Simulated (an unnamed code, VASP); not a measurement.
**LiH: VASP beside the unnamed code**

File INCAR:

```
SYSTEM = LiH
PREC = Accurate
ENCUT = 750
EDIFF = 1E-6
ISMEAR = 0
SIGMA = 0.1
LREAL = .False.
LASPH = .True.
NELM = 120
ALGO = Normal
ISIF = 2
LWAVE = .False.
LCHARG = .False.
GGA = CA
NBANDS = 9
GGA_COMPAT = .False.
```

File KPOINTS:

```
regular mesh
0
Gamma
  8 8 8
  0 0 0
```

The input POSCAR:

```
LiH
1.0
    0.0000000000      2.0086193900      2.0086193900
    2.0086193900      0.0000000000      2.0086193900
    2.0086193900      2.0086193900      0.0000000000
Li H
1 1
Direct
    0.0000000000      0.0000000000      0.0000000000
    0.5000000000      0.5000000000      0.5000000000
```

Input for the unnamed code:

```yaml
crystal:
  lattice:
    - [0.0, 2.00861939, 2.00861939]
    - [2.00861939, 0.0, 2.00861939]
    - [2.00861939, 2.00861939, 0.0]
  atoms:
    - { symbol: Li, position: [0.0, 0.0, 0.0] }
    - { symbol: H, position: [0.5, 0.5, 0.5] }
basis:
  ecutwfc: 420
kpoints:
  mp_grid: { grid: [8, 8, 8] }
hamiltonian:
  xc: lda
  pseudopotentials: { kind: paw, paw: { folder: soft_1 } }
scf:
  occupations: { method: gaussian, width: 0.1 }
output:
  forces: true
  stress: true
  eigenvalues: true
```

Alike in both runs: task single point; functional LDA; k mesh 8 × 8 × 8; occupations gaussian, width 0.1 eV; no spin polarisation.

```csv
,VASP,unnamed code
version,VASP 6.6.1,unnamed code
potentials or method,"VASP PAW LDA potentials, release 64 (Li_sv, H), cutoff 750 eV","scalar-relativistic, plane waves, PAW"
valence electrons in the cell,4,4
```

The unnamed code gave:

| Quantity | Value |
| --- | --- |
| gap on the k mesh at the Fermi level (eV) | 2.62 |
| least direct gap on the mesh (eV) | 2.62 |
| pressure (GPa) | -2.9 |

Estimate VASP's values.

gap on the k mesh at the Fermi level (eV): 2.62; least direct gap on the mesh (eV): 2.62; pressure (GPa): -3.0.

LDA's correlation is that of Perdew and Zunger in VASP and of Perdew and Wang (1992) in the unnamed code.

Cost of the runs:

- unnamed code: 0.13 s of wall time on 4 threads of an AMD EPYC 9R45 (Zen 5), started by `dft run input.yaml --threads 4 --pin off --max-ram 10240MiB --backend cpu --events-out ev --progress --plain --runs-dir out`.

Each run was timed once on a host shared with other jobs, which can slow it. A time includes anything else that the run computed. The unnamed code was a development build.
